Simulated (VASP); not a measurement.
# Si3Ge5 (Cmm2) in VASP: single point with LDA

Aim: the single point of Si3Ge5 with LDA.

All numbers are computed with VASP 6.6.1; they aren't measurements. Logs are shortened: lines on timing, memory, paths and dates and some standing lists are left out, and cuts for length are marked.

### 1 The cell of the first run

It takes space group Cmm2 (No. 35, orthorhombic). The conventional cell has a = 7.819 Å, b = 7.819 Å, c = 5.529 Å, α = 90.00°, β = 90.00°, γ = 90.00°. Si (site symmetry m) has 1 Si at 2.35 Å and 3 Ge at 2.38 Å within 3.1 Å. Si (site symmetry mm2) has 2 Si at 2.35 Å and 2 Ge at 2.38 Å within 3.1 Å. Ge (site symmetry m) has 1 Si at 2.38 Å and 3 Ge at 2.42 Å within 3.2 Å. Within 3.2 Å of Ge (site symmetry mm2) lie 2 Si at 2.38 Å and 2 Ge at 2.42 Å. Ge (site symmetry 2) has 2 Si at 2.38 Å and 2 Ge at 2.42 Å within 3.1 Å.

### 2 Single point, LDA

Input file INCAR:

```
ALGO = Normal
EDIFF = 1E-6
ENCUT = 520
ISIF = 2
ISMEAR = 0
LASPH = True
LCHARG = False
LREAL = False
LWAVE = False
NBANDS = 51
NELM = 60
PREC = Accurate
SIGMA = 0.02
```

Input file KPOINTS:

```
k-points
0
Gamma
  6 6 6
```

Input file POSCAR:

```
Si3Ge5
1.0
    5.5289689882      0.0000000000      0.0000000000
    0.0000000000      5.5289689882      0.0000000000
    0.0000000000      0.0000000000      5.5289689882
Si Ge
3 5
Direct
    0.0024633954      0.0024973063      0.0024973063
    0.0024633954      0.4975026937      0.4975026937
    0.2449199628      0.2500000000      0.2500000000
    0.4973219093      0.0026873649      0.4973126351
    0.4973219093      0.4973126351      0.0026873649
    0.2444492843      0.7500000000      0.7500000000
    0.7555300717      0.2500000000      0.7500000000
    0.7555300717      0.7500000000      0.2500000000
```

Potentials or basis: VASP PAW LDA potentials, release 64 (Si, Ge_d).

Launch:

```
$ cat potpaw_LDA.64/Si/POTCAR potpaw_LDA.64/Ge_d/POTCAR > POTCAR
$ mpirun -np 1 vasp_std > vasp.out
```

OUTCAR:

```text
EDIFF = 1E-6
   ENCUT = 520
   ISIF = 2
   ISMEAR = 0
   LASPH = True
   LREAL = False
   NELM = 60
   PREC = Accurate

 ion  position               nearest neighbor table
   1  0.002  0.002  0.002-   3 2.35   7 2.38   8 2.38   6 2.38
   2  0.002  0.498  0.498-   3 2.35   7 2.38   8 2.38   6 2.38
   3  0.245  0.250  0.250-   1 2.35   2 2.35   4 2.38   5 2.38
   4  0.497  0.003  0.497-   3 2.38   6 2.42   7 2.42   8 2.42
   5  0.497  0.497  0.003-   3 2.38   6 2.42   7 2.42   8 2.42
   6  0.244  0.750  0.750-   1 2.38   2 2.38   4 2.42   5 2.42
   7  0.756  0.250  0.750-   1 2.38   2 2.38   4 2.42   5 2.42
   8  0.756  0.750  0.250-   1 2.38   2 2.38   4 2.42   5 2.42

  LATTYP: Found a simple cubic cell.
 ALAT       =     5.5289689882

  Lattice vectors:

 A1 = (   5.5289689882,   0.0000000000,   0.0000000000)
 A2 = (   0.0000000000,   5.5289689882,   0.0000000000)
 A3 = (   0.0000000000,   0.0000000000,   5.5289689882)

Analysis of symmetry for initial positions (statically):
=====================================================================
 Subroutine PRICEL returns:
 Original cell was already a primitive cell.

 Routine SETGRP: Setting up the symmetry group for a
 simple cubic supercell.

 Subroutine GETGRP returns: Found  4 space group operations
 (whereof  2 operations were pure point group operations)
 out of a pool of 48 trial point group operations.

The static configuration has the point symmetry C_1h.
 The point group associated with its full space group is C_2v.

Analysis of symmetry for dynamics (positions and initial velocities):
=====================================================================
 Subroutine PRICEL returns:
 Original cell was already a primitive cell.

 Routine SETGRP: Setting up the symmetry group for a
 simple cubic supercell.

 Subroutine GETGRP returns: Found  4 space group operations
 (whereof  2 operations were pure point group operations)
 out of a pool of 48 trial point group operations.

The dynamic configuration has the point symmetry C_1h.
 The point group associated with its full space group is C_2v.

 Subroutine INISYM returns: Found  4 space group operations
 (whereof  2 operations are pure point group operations),
 and found     1 'primitive' translations

----------------------------------------------------------------------------------------

                                     Primitive cell

  volume of cell :     169.0178

  direct lattice vectors                    reciprocal lattice vectors
     5.528968988  0.000000000  0.000000000     0.180865547  0.000000000  0.000000000
     0.000000000  5.528968988  0.000000000     0.000000000  0.180865547  0.000000000
     0.000000000  0.000000000  5.528968988     0.000000000  0.000000000  0.180865547

  length of vectors
     5.528968988  5.528968988  5.528968988     0.180865547  0.180865547  0.180865547

  position of ions in fractional coordinates (direct lattice)
     0.002463395  0.002497306  0.002497306
     0.002463395  0.497502694  0.497502694
     0.244919963  0.250000000  0.250000000
     0.497321909  0.002687365  0.497312635
     0.497321909  0.497312635  0.002687365
     0.244449284  0.750000000  0.750000000
     0.755530072  0.250000000  0.750000000
     0.755530072  0.750000000  0.250000000

  ion indices of the primitive-cell ions
   primitive index   ion index
                 1           1
                 2           2
                 3           3
                 4           4
                 5           5
                 6           6
                 7           7
                 8           8

----------------------------------------------------------------------------------------

 KPOINTS: k-points

Automatic generation of k-mesh.
 Grid dimensions read from file:
 generate k-points for:    6    6    6

 Generating k-lattice:

  Cartesian coordinates                     Fractional coordinates (reciprocal lattice)
     0.030144258  0.000000000  0.000000000     0.166666667  0.000000000  0.000000000
     0.000000000  0.030144258  0.000000000     0.000000000  0.166666667  0.000000000
     0.000000000  0.000000000  0.030144258     0.000000000  0.000000000  0.166666667

  Length of vectors
     0.030144258  0.030144258  0.030144258

  Shift w.r.t. Gamma in fractional coordinates (k-lattice)
     0.000000000  0.000000000  0.000000000

 Subroutine IBZKPT returns following result:
 ===========================================

 Found     52 irreducible k-points:

 Following reciprocal coordinates:
            Coordinates               Weight
  0.000000  0.000000  0.000000      1.000000
  0.166667  0.000000  0.000000      2.000000
  0.000000  0.166667  0.000000      4.000000
  0.333333  0.000000  0.000000      2.000000
  0.000000  0.333333  0.000000      4.000000
  0.500000  0.000000  0.000000      1.000000
[... 16 lines left out ...]
  0.333333  0.000000  0.500000      4.000000
  0.500000  0.500000  0.000000      2.000000
 [... further k-points ...]
   k-points           NKPTS =     52   k-points in BZ     NKDIM =     52   number of bands    NBANDS=     51
   number of dos      NEDOS =    301   number of ions     NIONS =      8
   total plane-waves  NPLWV =  74088
   dimension x,y,z NGX =    42 NGY =   42 NGZ =   42
   dimension x,y,z NGXF=    84 NGYF=   84 NGZF=   84
   ions per type =               3   5
   NGX,Y,Z   is equivalent  to a cutoff of  12.63, 12.63, 12.63 a.u.
   NGXF,Y,Z  is equivalent  to a cutoff of  25.26, 25.26, 25.26 a.u.
 SYSTEM =  unknown system
   PREC   = accura    normal or accurate (medium, high low for compatibility)
   ISTART =      0    job   : 0-new  1-cont  2-samecut
   ICHARG =      2    charge: 1-file 2-atom 10-const
   ISPIN  =      1    spin polarized calculation?
   LNONCOLLINEAR =      F non collinear calculations
   LSORBIT =      F    spin-orbit coupling
   LASPH  =      T    aspherical Exc in radial PAW
   ENCUT  =  520.0 eV  38.22 Ry    6.18 a.u.  10.28 10.28 10.28*2*pi/ulx,y,z
   NELM   =     60;   NELMIN=  2; NELMDL= -5     # of ELM steps
   EDIFF  = 0.1E-05   stopping-criterion for ELM
   LREAL  =      F    real-space projection
   EDIFFG = 0.1E-04   stopping-criterion for IOM
   NSW    =      0    number of steps for IOM
   IBRION =     -1    ionic relax: 0-MD 1-quasi-New 2-CG
   NFREE  =      0    steps in history (QN), initial steepest desc. (CG)
   ISIF   =      2    stress and relaxation
   ISYM   =      2    0-nonsym 1-usesym 2-fastsym
   POTIM  = 0.5000    time-step for ionic-motion
   TEBEG  =    0.0;   TEEND  =   0.0 temperature during run
   PSTRESS=    0.0 pullay stress
   NELECT =      82.0000    total number of electrons
   NUPDOWN=      -1.0000    fix difference up-down
   EMIN   =  10.00;   EMAX   =-10.00  energy-range for DOS
   EFERMI =   0.00;   METHOD = LEGACY
   ISMEAR =     0;   SIGMA  =   0.02  broadening in eV -4-tet -1-fermi 0-gaus
   EFERMI_NEDOS =   21; number of points for ismear=-14 and -15
   IALGO  =     38    algorithm
   IMIX   =      4    mixing-type and parameters
     AMIX     =   0.40;   BMIX     =  1.00
     AMIX_MAG =   1.60;   BMIX_MAG =  1.00
  volume/ion in A,a.u.               =      21.13       142.57
  Fermi-wavevector in a.u.,A,eV,Ry     =   1.286378  2.430902 22.514493  1.654769
  Thomas-Fermi vector in A             =   2.418456
   LORBIT       =      0    0 simple, 1 ext, 2 COOP (PROOUT), +10 PAW based schemes
   GGA     = CA    functional components
   LHFCALC =     F    Hartree Fock is set to
   AEXX    =    0.0000 exact exchange contribution
   IVDW    =     0    specifies the selected vdW correction
   LEPSILON=     F    determine dielectric tensor
   LRPA    =     F    only Hartree local field effects (RPA)
 non-spin polarized calculation
 Gauss-broadening in eV      SIGMA  =   0.02
  energy-cutoff  :      520.00
  volume of cell :      169.02
 maximum number of plane-waves:      4632
 NGX is ok and might be reduce to    42

 number of electron      82.0000005 magnetization

 Free energy of the ion-electron system (eV)
  ---------------------------------------------------
  ext. energy  EPLUGINS =         0.00000000
  ---------------------------------------------------
  free energy    TOTEN  =       -43.78939119 eV

  energy without entropy =      -43.78939119  energy(sigma->0) =      -43.78939119

 E-fermi :   5.4458     XC(G=0): -10.1647

 val. band max:        5.3410010503   @ k =   0.0000   0.0000   0.0000
 cond. band min:       5.6297903996   @ k =   0.5000   0.5000   0.5000
 fundamental gap:      0.2887893494
 Fermi energy:         5.4458213044

 k-point     1 :       0.0000    0.0000    0.0000
  band No.  band energies     occupation
      1     -19.4645      2.00000
      2     -19.4586      2.00000
      3     -19.4266      2.00000
      4     -19.4176      2.00000
      5     -19.3823      2.00000
      6     -19.3810      2.00000
[... 43 lines left out ...]
     50       7.8677      0.00000
     51       7.9209      0.00000

 k-point     2 :       0.1667    0.0000    0.0000
  band No.  band energies     occupation
      1     -19.4650      2.00000
      2     -19.4585      2.00000
      3     -19.4265      2.00000
      4     -19.4176      2.00000
      5     -19.3821      2.00000
      6     -19.3805      2.00000
[... 43 lines left out ...]
     50       8.4848      0.00000
     51       8.4859      0.00000

 k-point     3 :       0.0000    0.1667    0.0000
  band No.  band energies     occupation
      1     -19.4654      2.00000
      2     -19.4602      2.00000
      3     -19.4300      2.00000
      4     -19.4159      2.00000
      5     -19.3840      2.00000
      6     -19.3734      2.00000
[... 43 lines left out ...]
     50       8.4829      0.00000
     51       8.5509      0.00000
[... 1027 lines left out ...]
 k-point    23 :       0.3333    0.0000    0.5000
  band No.  band energies     occupation
      1     -19.4696      2.00000
      2     -19.4621      2.00000
      3     -19.4390      2.00000
      4     -19.4106      2.00000
      5     -19.3798      2.00000
      6     -19.3621      2.00000
[... 43 lines left out ...]
     50      10.0171      0.00000
     51      10.0510      0.00000

 k-point    24 :       0.5000    0.5000    0.0000
  band No.  band energies     occupation
      1     -19.4698      2.00000
      2     -19.4619      2.00000
      3     -19.4387      2.00000
      4     -19.4108      2.00000
      5     -19.3796      2.00000
      6     -19.3620      2.00000
[... 43 lines left out ...]
     50      10.3059      0.00000
     51      10.5159      0.00000

 [... further k-points ...]
[... 5 lines left out ...]
  --------------------------------------------------------------------------------------
  -------------------------------------------------------------------------------------
  Total        0.1299716      0.1520292      0.1520292      0.0000000     -0.0463617      0.0000000
  in kB        1.2320449      1.4411366      1.4411366      0.0000000     -0.4394785      0.0000000
  external PRESSURE =       1.3714394 kB  Pullay stress =       0.0000000 kB

 VOLUME and BASIS-vectors are now :
 -----------------------------------------------------------------------------
  energy-cutoff  :      520.00
  volume of cell :      169.02
      direct lattice vectors                 reciprocal lattice vectors
     5.528968988  0.000000000  0.000000000     0.180865547  0.000000000  0.000000000
     0.000000000  5.528968988  0.000000000     0.000000000  0.180865547  0.000000000
     0.000000000  0.000000000  5.528968988     0.000000000  0.000000000  0.180865547

 POSITION                                       TOTAL-FORCE (eV/Angst)
 -----------------------------------------------------------------------------------
      0.01362      0.01381      0.01381         0.002945      0.003100      0.003100
      0.01362      2.75068      2.75068         0.002945     -0.003100     -0.003100
      1.35415      1.38224      1.38224        -0.006250      0.000000     -0.000000
      2.74968      0.01486      2.74963        -0.003888      0.003771     -0.003771
      2.74968      2.74963      0.01486        -0.003888     -0.003771      0.003771
      1.35155      4.14673      4.14673        -0.008162      0.000000      0.000000
      4.17730      1.38224      4.14673         0.008149     -0.000000     -0.000000
      4.17730      4.14673      1.38224         0.008149     -0.000000      0.000000
 -----------------------------------------------------------------------------------
    total drift:                                0.000820     -0.000000      0.000003

  FREE ENERGIE OF THE ION-ELECTRON SYSTEM (eV)
  ---------------------------------------------------
  free  energy   TOTEN  =       -43.7893911916 eV

  energy  without entropy=      -43.7893911916  energy(sigma->0) =      -43.78939119
```

Run time: 12 min. Hardware: 1 thread of Intel Xeon (Emerald Rapids), shared host; peak memory 0.43 GiB.

What came out:

- Free energy: -43.7894 eV
- Pressure: 0.1 GPa
- Largest force: 0.008 eV/Å
- Band gap on the k mesh: 0.29 eV (least direct gap 0.35 eV)

Forces in eV/Å, atoms in the order of the input:
```
Si   0.003  0.003  0.003
Si   0.003 -0.003 -0.003
Si  -0.006  0.000  0.000
Ge  -0.004  0.004 -0.004
Ge  -0.004 -0.004  0.004
Ge  -0.008  0.000  0.000
Ge   0.008  0.000  0.000
Ge   0.008  0.000  0.000
```
